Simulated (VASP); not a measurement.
# SiMo5 (P4/mmm) in VASP: notebook

SiMo5 is run at these levels: PBE; tasks: single point, relaxation of cell and atoms.

Program: VASP 6.6.1. These are calculated values, not measurements. Logs are shortened: lines on timing, memory, paths and dates and some standing lists are left out, and cuts for length are marked.

## 1. The cell of the first run

The structure is tetragonal, space group P4/mmm (No. 123). Conventional cell: a = 3.194 Å, b = 3.194 Å, c = 8.963 Å, α = 90.00°, β = 90.00°, γ = 90.00°. Si (site symmetry 4/mmm) has 10 Mo at 2.66 to 2.94 Å and 4 Si at 3.19 Å within 3.5 Å. Mo (site symmetry 4mm) has 13 Mo at 2.73 to 3.19 Å and 1 Si at 2.94 Å within 3.6 Å. Within 3.5 Å of Mo (site symmetry 4mm) lie 4 Si at 2.66 Å and 10 Mo at 2.73 to 3.19 Å. Within 3.6 Å of Mo (site symmetry 4/mmm) lie 14 Mo at 2.74 to 3.19 Å.

## 2. Single point, PBE

Contents of INCAR:

```
SYSTEM = SiMo5
PREC = Accurate ; ENCUT = 520
EDIFF = 1E-6 ; ISMEAR = 0
SIGMA = 0.2 ; LREAL = .FALSE.
LASPH = .TRUE. ; NELM = 100
ALGO = Fast ; ISIF = 2
LWAVE = .FALSE. ; LCHARG = .TRUE.
GGA = PE ; LELF = .TRUE.
LVHAR = .TRUE. ; NBANDS = 46
```

Contents of KPOINTS:

```
regular mesh
0
G
  5 5 2
  0 0 0
```

Contents of POSCAR:

```
SiMo5
1.0
    3.1944840272      0.0000000000      0.0000000000
    0.0000000000      3.1944840272      0.0000000000
    0.0000000000      0.0000000000      8.9632764619
Si Mo
1 5
Direct
    0.0000000000      0.0000000000      0.0000000000
    0.0000000000      0.0000000000      0.6725068522
    0.5000000000      0.5000000000      0.8429994128
    0.0000000000      0.0000000000      0.3274931478
    0.5000000000      0.5000000000      0.1570005872
    0.5000000000      0.5000000000      0.5000000000
```

Potentials or basis: VASP PAW PBE potentials, release 64 (Si, Mo_sv).

Command:

```bash
$ cat potpaw_PBE.64/Si/POTCAR potpaw_PBE.64/Mo_sv/POTCAR > POTCAR
$ mpirun -np 1 vasp_std > vasp.out
```

OUTCAR:

```text
SYSTEM = SiMo5
   PREC = Accurate
   ENCUT = 520
   EDIFF = 1E-6
   ISMEAR = 0
   LREAL = .FALSE.
   LASPH = .TRUE.
   NELM = 100
   ISIF = 2
   GGA = PE

 ion  position               nearest neighbor table
   1  0.000  0.000  0.000-   3 2.66   5 2.66   3 2.66   5 2.66   3 2.66   5 2.66   3 2.66   5 2.66
                             4 2.94   2 2.94
   2  0.000  0.000  0.673-   3 2.73   3 2.73   3 2.73   3 2.73   6 2.74   6 2.74   6 2.74   6 2.74
                             1 2.94   4 3.09
   3  0.500  0.500  0.843-   1 2.66   1 2.66   1 2.66   1 2.66   2 2.73   2 2.73   2 2.73   2 2.73
                             5 2.81   6 3.07
   4  0.000  0.000  0.327-   5 2.73   5 2.73   5 2.73   5 2.73   6 2.74   6 2.74   6 2.74   6 2.74
                             1 2.94   2 3.09
   5  0.500  0.500  0.157-   1 2.66   1 2.66   1 2.66   1 2.66   4 2.73   4 2.73   4 2.73   4 2.73
                             3 2.81   6 3.07
   6  0.500  0.500  0.500-   2 2.74   4 2.74   2 2.74   4 2.74   2 2.74   4 2.74   2 2.74   4 2.74
                             3 3.07   5 3.07

  LATTYP: Found a simple tetragonal cell.
 ALAT       =     3.1944840272
 C/A-ratio  =     2.8058604725

  Lattice vectors:

 A1 = (   3.1944840272,   0.0000000000,   0.0000000000)
 A2 = (   0.0000000000,   3.1944840272,   0.0000000000)
 A3 = (   0.0000000000,   0.0000000000,   8.9632764619)

Analysis of symmetry for initial positions (statically):
=====================================================================
 Subroutine PRICEL returns:
 Original cell was already a primitive cell.

 Routine SETGRP: Setting up the symmetry group for a
 simple tetragonal supercell.

 Subroutine GETGRP returns: Found 16 space group operations
 (whereof 16 operations were pure point group operations)
 out of a pool of 16 trial point group operations.

The static configuration has the point symmetry D_4h.

Analysis of symmetry for dynamics (positions and initial velocities):
=====================================================================
 Subroutine PRICEL returns:
 Original cell was already a primitive cell.

 Routine SETGRP: Setting up the symmetry group for a
 simple tetragonal supercell.

 Subroutine GETGRP returns: Found 16 space group operations
 (whereof 16 operations were pure point group operations)
 out of a pool of 16 trial point group operations.

The dynamic configuration has the point symmetry D_4h.

 Subroutine INISYM returns: Found 16 space group operations
[... 95 lines left out ...]
   NSW    =      0    number of steps for IOM
   IBRION =     -1    ionic relax: 0-MD 1-quasi-New 2-CG
   NFREE  =      0    steps in history (QN), initial steepest desc. (CG)
   ISIF   =      2    stress and relaxation
   ISYM   =      2    0-nonsym 1-usesym 2-fastsym
   POTIM  = 0.5000    time-step for ionic-motion
   TEBEG  =    0.0;   TEEND  =   0.0 temperature during run
   PSTRESS=    0.0 pullay stress
   NELECT =      74.0000    total number of electrons
   NUPDOWN=      -1.0000    fix difference up-down
   EMIN   =  10.00;   EMAX   =-10.00  energy-range for DOS
   EFERMI =   0.00;   METHOD = LEGACY
   ISMEAR =     0;   SIGMA  =   0.20  broadening in eV -4-tet -1-fermi 0-gaus
   EFERMI_NEDOS =   21; number of points for ismear=-14 and -15
   IALGO  =     68    algorithm
   IMIX   =      4    mixing-type and parameters
     AMIX     =   0.40;   BMIX     =  1.00
     AMIX_MAG =   1.60;   BMIX_MAG =  1.00
  volume/ion in A,a.u.               =      15.24       102.88
  Fermi-wavevector in a.u.,A,eV,Ry     =   1.525443  2.882669 31.660437  2.326976
  Thomas-Fermi vector in A             =   2.633613
   LORBIT       =      0    0 simple, 1 ext, 2 COOP (PROOUT), +10 PAW based schemes
   GGA     = PE    functional components
   LHFCALC =     F    Hartree Fock is set to
   AEXX    =    0.0000 exact exchange contribution
   IVDW    =     0    specifies the selected vdW correction
   LEPSILON=     F    determine dielectric tensor
   LRPA    =     F    only Hartree local field effects (RPA)
 non-spin polarized calculation
 RMM-DIIS sequential band-by-band and
 Gauss-broadening in eV      SIGMA  =   0.20
  energy-cutoff  :      520.00
  volume of cell :       91.47
 maximum number of plane-waves:      2488
 NGX is ok and might be reduce to    24

 number of electron      74.0000012 magnetization

 Free energy of the ion-electron system (eV)
  ---------------------------------------------------
  ext. energy  EPLUGINS =         0.00000000
  ---------------------------------------------------
  free energy    TOTEN  =       -60.40045506 eV

  energy without entropy =      -60.27848158  energy(sigma->0) =      -60.33946832

 E-fermi :  12.2302     XC(G=0): -13.1095

 val. band max:       12.1692020364   @ k =   0.2000   0.0000   0.0000
 cond. band min:      12.2437618782   @ k =   0.4000   0.2000   0.0000
 fundamental gap:      0.0745598418
 Fermi energy:        12.2301670085

 k-point     1 :       0.0000    0.0000    0.0000
  band No.  band energies     occupation
      1     -48.9236      2.00000
      2     -48.7438      2.00000
      3     -48.6311      2.00000
      4     -48.4054      2.00000
      5     -48.3734      2.00000
      6     -23.1587      2.00000
[... 577 lines left out ...]
     45      14.7178      0.00000
     46      14.7766      0.00000

------------------------ aborting loop because EDIFF is reached ----------------------------------------

  FORCE on cell =-STRESS in cart. coord.  units (eV):
  Direction    XX          YY          ZZ          XY          YZ          ZX
  --------------------------------------------------------------------------------------
  -------------------------------------------------------------------------------------
  Total        0.1763155      0.1763155      0.5324547      0.0000000      0.0000000      0.0000000
  in kB        3.0883946      3.0883946      9.3266354      0.0000000      0.0000000      0.0000000
  external PRESSURE =       5.1678082 kB  Pullay stress =       0.0000000 kB

 VOLUME and BASIS-vectors are now :
 -----------------------------------------------------------------------------
  energy-cutoff  :      520.00
  volume of cell :       91.47
      direct lattice vectors                 reciprocal lattice vectors
     3.194484027  0.000000000  0.000000000     0.313039599  0.000000000  0.000000000
     0.000000000  3.194484027  0.000000000     0.000000000  0.313039599  0.000000000
     0.000000000  0.000000000  8.963276462     0.000000000  0.000000000  0.111566346

 POSITION                                       TOTAL-FORCE (eV/Angst)
 -----------------------------------------------------------------------------------
      0.00000      0.00000      0.00000        -0.000000      0.000000      0.000000
      0.00000      0.00000      6.02786        -0.000000      0.000000     -0.011010
      1.59724      1.59724      7.55604        -0.000000     -0.000000      0.059674
      0.00000      0.00000      2.93541        -0.000000      0.000000      0.011010
      1.59724      1.59724      1.40724         0.000000      0.000000     -0.059674
      1.59724      1.59724      4.48164        -0.000000      0.000000      0.000000
 -----------------------------------------------------------------------------------
    total drift:                                0.000000     -0.000000     -0.000000

  FREE ENERGIE OF THE ION-ELECTRON SYSTEM (eV)
  ---------------------------------------------------
  free  energy   TOTEN  =       -60.4004550627 eV

  energy  without entropy=      -60.2784815778  energy(sigma->0) =      -60.33946832
```

It took 26 s on 1 thread of Intel Xeon 6975P-C (Granite Rapids), shared host; peak memory 0.2 GiB.

What came out:

- Free energy: -60.4005 eV
- Pressure: 0.5 GPa
- Largest force: 0.060 eV/Å
- Band gap on the k mesh: zero (bands 37 and 38 overlap by 1.27 eV)

Forces on the atoms (eV/Å):
```
Si   0.000  0.000  0.000
Mo   0.000  0.000 -0.011
Mo   0.000  0.000  0.060
Mo   0.000  0.000  0.011
Mo   0.000  0.000 -0.060
Mo   0.000  0.000  0.000
```

Levels at points of the mesh, in eV from the Fermi level:
| k point | band 34 | band 35 | band 36 | band 37 | band 38 | band 39 | band 40 | band 41 |
| --- | --- | --- | --- | --- | --- | --- | --- | --- |
| (0.00, 0.00, 0.00) | -1.16 | -0.34 | -0.32 | -0.32 | -0.32 | 0.09 | 0.09 | 0.71 |
| (0.00, 0.00, 0.50) | -1.14 | -1.02 | -0.84 | -0.84 | -0.49 | 0.96 | 1.33 | 1.47 |

Caveat: the k points lie up to 0.39 Å⁻¹ apart, too coarse for converged energies and pressures of a metal.

## 3. Relaxation of cell and atoms, PBE

This run uses another cell than the first one, of 16.69 Å³/atom.

Contents of INCAR:

```
SYSTEM = SiMo5
PREC     = Accurate       ! precision mode
ENCUT    = 600            ! plane-wave cutoff, eV
EDIFF    = 1E-6           ! SCF threshold, eV
ISMEAR   = 0              ! smearing method
SIGMA    = 0.2            ! smearing width, eV
LREAL    = .FALSE.        ! projectors in reciprocal space
LASPH    = .TRUE.         ! aspherical terms in the spheres
NELM     = 60             ! most SCF steps
ALGO     = Normal         ! electronic algorithm
ISIF     = 3              ! what is computed and relaxed
LWAVE    = .FALSE.        ! write WAVECAR
LCHARG   = .FALSE.        ! write CHGCAR
GGA      = PE             ! functional
IBRION   = 2              ! ionic algorithm
NSW      = 36             ! ionic steps
EDIFFG   = -0.08          ! ionic threshold
```

KPOINTS is that of step 2.

Contents of POSCAR:

```
SiMo5
1.0
    3.2200000000      0.0000000000      0.0000000000
    0.0000000000      3.2200000000      0.0000000000
    0.0000000000      0.0000000000      9.6600000000
Si Mo
1 5
Direct
    0.0000000000      0.0000000000      0.0000000000
    0.0000000000      0.0000000000      0.6666700000
    0.5000000000      0.5000000000      0.8333300000
    0.0000000000      0.0000000000      0.3333300000
    0.5000000000      0.5000000000      0.1666700000
    0.5000000000      0.5000000000      0.5000000000
```

Potentials or basis: VASP PAW PBE potentials, release 64 (Si, Mo_sv).

Command:

```bash
$ cat potpaw_PBE.64/Si/POTCAR potpaw_PBE.64/Mo_sv/POTCAR > POTCAR
$ mpirun -np 1 vasp_std > vasp.out
```

Run time: 5.8 min. Hardware: 1 thread of Intel Xeon 6975P-C (Granite Rapids), shared host; peak memory 0.27 GiB.

Results (log left out):

```yaml
Free_energy: -60.4081 eV
Relaxed_volume: 15.27 Å³/atom
Relaxed_cell: a = 3.192 Å, b = 3.192 Å, c = 8.992 Å, α = 90.00°, β = 90.00°, γ = 90.00°
Space_group_after_relaxing_to_0.1_Å: P4/mmm (No. 123)
Energy_gained_by_relaxing: 106.9 meV/atom
Ionic_steps: 12
Pressure_after_relaxing: 0.0 GPa
Largest_force_after_relaxing: 0.030 eV/Å
Band_gap_on_the_k_mesh: zero (bands 37 and 38 overlap by 1.24 eV)
```

Forces in eV/Å, atoms in the order of the input:
```
Si   0.000  0.000  0.000
Mo   0.000  0.000 -0.030
Mo   0.000  0.000  0.021
Mo   0.000  0.000  0.030
Mo   0.000  0.000 -0.021
Mo   0.000  0.000  0.000
```

The path:
```csv
step,energy change (eV),largest force (eV/Å),pressure (GPa),volume (Å³)
1,0.0000,0.2637,-17.62,100.16
2,2.3082,1.8484,68.23,75.82
3,-0.5227,0.5662,-1.04,92.09
4,-0.5252,0.5888,0.08,91.64
5,-0.5253,0.5981,0.55,91.48
6,-0.5849,0.4326,0.63,91.35
7,-0.6225,0.1154,2.48,90.84
8,-0.6349,0.1911,1.55,91.05
9,-0.6355,0.1589,1.69,91.02
10,-0.6100,0.0703,-4.94,93.59
11,-0.6401,0.1036,-0.27,91.73
12,-0.6414,0.0300,-0.03,91.62
```

Final structure:
```
CELL_PARAMETERS angstrom
3.19212 0.00000 0.00000
0.00000 3.19212 0.00000
0.00000 0.00000 8.99182
ATOMIC_POSITIONS crystal
Si 0.00000 0.00000 0.00000
Mo 0.00000 0.00000 0.67250
Mo 0.50000 0.50000 0.84321
Mo 0.00000 0.00000 0.32750
Mo 0.50000 0.50000 0.15679
Mo 0.50000 0.50000 0.50000
```

Levels at points of the mesh, in eV from the Fermi level:
```
           k point  band 35  band 36  band 37  band 38  band 39  band 40
(0.00, 0.00, 0.00)    -0.34    -0.31    -0.29    -0.29     0.11     0.11
(0.00, 0.00, 0.50)    -1.02    -0.83    -0.83    -0.45     0.98     1.30
```

Caveat: the k points lie up to 0.39 Å⁻¹ apart in the final cell, too coarse for converged energies and pressures of a metal.

## 4. Single point, PBE

Contents of INCAR:

```
SYSTEM = SiMo5
PREC = Accurate
ENCUT = 520
EDIFF = 1E-6
ISMEAR = 0
SIGMA = 0.1
LREAL = .FALSE.
LASPH = .TRUE.
NELM = 80
ALGO = Fast
ISIF = 2
LWAVE = .FALSE.
LCHARG = .FALSE.
GGA = PE
NBANDS = 46
```

Contents of KPOINTS:

```
Automatic mesh
0
G
  10 10 4
  0 0 0
```

Contents of POSCAR:

```
SiMo5
1.0
    3.1774865078      0.0000000000      0.0000000000
    0.0000000000      3.1774865078      0.0000000000
    0.0000000000      0.0000000000      9.0471169794
Si Mo
1 5
Direct
    0.0000000000      0.0000000000      0.0000000000
    0.0000000000      0.0000000000      0.6721540281
    0.5000000000      0.5000000000      0.8419362110
    0.0000000000      0.0000000000      0.3278459719
    0.5000000000      0.5000000000      0.1580637890
    0.5000000000      0.5000000000      0.5000000000
```

Command:

```bash
$ cat potpaw_PBE.64/Si/POTCAR potpaw_PBE.64/Mo_sv/POTCAR > POTCAR
$ mpirun -np 1 vasp_std > vasp.out
```

Wall time 2.2 min (1 thread of Intel Xeon 6975P-C (Granite Rapids), shared host); peak memory 0.32 GiB.

Results (log left out):

- Free energy: -60.3870 eV
- Pressure: 0.4 GPa
- Largest force: 0.005 eV/Å
- Band gap on the k mesh: zero (bands 37 and 38 overlap by 1.65 eV)

Forces in eV/Å, atoms in the order of the input:
```
Si   0.000  0.000  0.000
Mo   0.000  0.000  0.005
Mo   0.000  0.000  0.001
Mo   0.000  0.000 -0.005
Mo   0.000  0.000 -0.001
Mo   0.000  0.000  0.000
```

Levels at points of the mesh, in eV from the Fermi level:
| k point | band 34 | band 35 | band 36 | band 37 | band 38 | band 39 | band 40 | band 41 |
| --- | --- | --- | --- | --- | --- | --- | --- | --- |
| (0.00, 0.00, 0.00) | -1.13 | -0.33 | -0.23 | -0.20 | -0.20 | 0.15 | 0.15 | 0.84 |
| (0.50, 0.00, 0.00) | -1.25 | -1.24 | -0.03 | 0.04 | 0.55 | 0.68 | 1.30 | 1.40 |
| (0.50, 0.50, 0.00) | -0.51 | 0.60 | 0.60 | 1.29 | 1.74 | 1.74 | 1.93 | 2.14 |
| (0.00, 0.00, 0.50) | -1.10 | -0.99 | -0.80 | -0.80 | -0.36 | 1.06 | 1.28 | 1.54 |
| (0.50, 0.00, 0.50) | -0.76 | -0.59 | -0.53 | -0.15 | 0.19 | 0.93 | 0.95 | 1.04 |
| (0.50, 0.50, 0.50) | -0.37 | -0.37 | -0.26 | 1.15 | 1.78 | 1.84 | 2.33 | 2.40 |

## 5. Overview

| task | cell | k mesh | cutoff (eV) | smearing | gap on the mesh (eV) | pressure (GPa) | largest force (eV/Å) |
| --- | --- | --- | --- | --- | --- | --- | --- |
| single point | a = 3.194, b = 3.194, c = 8.963 Å, 6 atoms, atomic positions A | 5 × 5 × 2 | 520 | gaussian 0.2 eV | none | 0.5 | 0.06 |
| relaxation of cell and atoms | relaxed from a = 3.220, b = 3.220, c = 9.660 Å, 6 atoms, atomic positions B | 5 × 5 × 2 | 600 | gaussian 0.2 eV | none | 0.0 | 0.03 |
| single point | a = 3.177, b = 3.177, c = 9.047 Å, 6 atoms, atomic positions C | 10 × 10 × 4 | 520 | gaussian 0.1 eV | none | 0.4 | - |

Alike in all rows: level PBE; potentials or basis VASP PAW PBE potentials, release 64 (Si, Mo_sv); no spin polarisation.

Caveats: some runs use coarse meshes.

Absolute energies hang on the potentials; compare differences alone.

The gap in the log of VASP goes by the Fermi energy; the results here count the filled bands.